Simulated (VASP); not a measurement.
Set up this calculation in VASP 6.6.1, as the native input.

| Property | Result |
| --- | --- |
| Task | relaxation of the atoms |
| Functional | PBEsol |
| Dispersion | D4 |
| Potentials or basis | VASP PAW PBE potentials, release 64 (Co, Si) |
| Cutoff | 520 eV |
| k mesh | 10 × 8 × 1 |
| Occupations | gaussian, width 0.1 eV |
| Spin | no spin polarisation |
| Dipole correction | yes |
| Atoms held fixed (from 0) | [0, 1, 4, 5, 6, 7] |
| Further INCAR settings | ALGO = Normal; EDIFF = 1e-07; NELMDL = -8; IBRION = 2; EDIFFG = -0.03; NSW = 90 |

The structure of CoSi2 lies in POSCAR:

```
CoSi2
1.0
    3.7565103795      0.0000000000      0.0000000000
    0.0000000000      5.3125079259      0.0000000000
    0.0000000000      0.0000000000     22.6347655692
Co Si
4 8
Selective dynamics
Direct
    0.5000000000      0.5000000000      0.3755285193  F F F
    0.0000000000      0.0000000000      0.4585095064  F F F
    0.5000000000      0.5000000000      0.5414904936  T T T
    0.0000000000      0.0000000000      0.6244714807  T T T
    0.0000000000      0.7500000000      0.3755285193  F F F
    0.0000000000      0.2500000000      0.3755285193  F F F
    0.5000000000      0.2500000000      0.4585095064  F F F
    0.5000000000      0.7500000000      0.4585095064  F F F
    0.0000000000      0.7500000000      0.5414904936  T T T
    0.0000000000      0.2500000000      0.5414904936  T T T
    0.5000000000      0.2500000000      0.6244714807  T T T
    0.5000000000      0.7500000000      0.6244714807  T T T
```

One way to write it, as run:

INCAR

```
SYSTEM = CoSi2
ALGO = Normal
DIPOL = 0.5 0.5 0.500
EDIFF = 1E-7
EDIFFG = -0.03
ENCUT = 520
GGA = PS
GGA_COMPAT = .False.
IBRION = 2
IDIPOL = 3
ISIF = 2
ISMEAR = 0
IVDW = 13
KPAR = 4
LASPH = .True.
LCHARG = .False.
LDIPOL = .True.
LREAL = .False.
LWAVE = .False.
NELM = 120
NELMDL = -8
NELMIN = 4
NSW = 90
PREC = Accurate
SIGMA = 0.1
```

KPOINTS

```
k-points
0
Gamma
  10 8 1
  0 0 0
```

Potentials or basis: VASP PAW PBE potentials, release 64 (Co, Si).

Command:

```bash
$ cat potpaw_PBE.64/Co/POTCAR potpaw_PBE.64/Si/POTCAR > POTCAR
$ mpirun -np 4 vasp_std > vasp.out
```

It gave:

- Energy gained by relaxing: 2.8 meV/atom
- Ionic steps: 9
- Band gap on the k mesh: zero (bands 34 and 35 overlap by 0.72 eV)
- Dispersion energy per atom: -0.186 eV

Wall time 59 min on 4 MPI ranks on Intel(R) Xeon(R) Platinum 8259CL CPU @ 2.50GHz (Skylake/Cascade Lake), on a shared host, peak memory 0.79 GiB a rank.
